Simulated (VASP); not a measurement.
A run of VASP 6.6.1:

INCAR

```
PREC = Accurate
ENCUT = 400
EDIFF = 1E-6
ISMEAR = -1
SIGMA = 0.1
LREAL = False
LASPH = True
NELM = 120
ALGO = Normal
ISIF = 2
LWAVE = False
LCHARG = False
GGA = PE
NBANDS = 42
GGA_COMPAT = False
```

The input KPOINTS:

```
Automatic mesh
0
Gamma
  3 3 3
```

POSCAR

```
Zn2SnSbAs4
1.0
   -0.0608510000      5.9578190000     -0.0649900000
    5.7101480000     -0.0608510000     -0.0120750000
    2.8367230000      3.0134750000     -5.7280030000
Sb Sn As Zn
1 1 4 2
Direct
    0.5051449095      0.5126882898      0.9919497111
    0.2138216652      0.7482176300      0.5432535566
    0.3838955083      0.3632575510      0.7403853133
    0.6303186806      0.1213397607      0.2644637950
    0.8515018084      0.9068818893      0.7296669186
    0.1153903488      0.6427935864      0.2172010121
   -0.0030512025      0.0091265543      0.9941416048
    0.7451336449      0.2243409589      0.5181323835
```

Potentials or basis: VASP PAW PBE potentials, release 64 (Sb, Sn_d, As, Zn).

Command:

```bash
$ cat potpaw_PBE.64/Sb/POTCAR potpaw_PBE.64/Sn_d/POTCAR potpaw_PBE.64/As/POTCAR potpaw_PBE.64/Zn/POTCAR > POTCAR
$ mpirun -np 1 vasp_std > vasp.out
```

Hardware: 1 thread of Intel Xeon 8481C, with other jobs on the host.

Problem. How long does it take, and how much memory?

Solution. It took 110 s on 1 thread of Intel Xeon 8481C, with other jobs on the host, peak memory 0.31 GiB. Counts: scf iterations 15, k points 14.
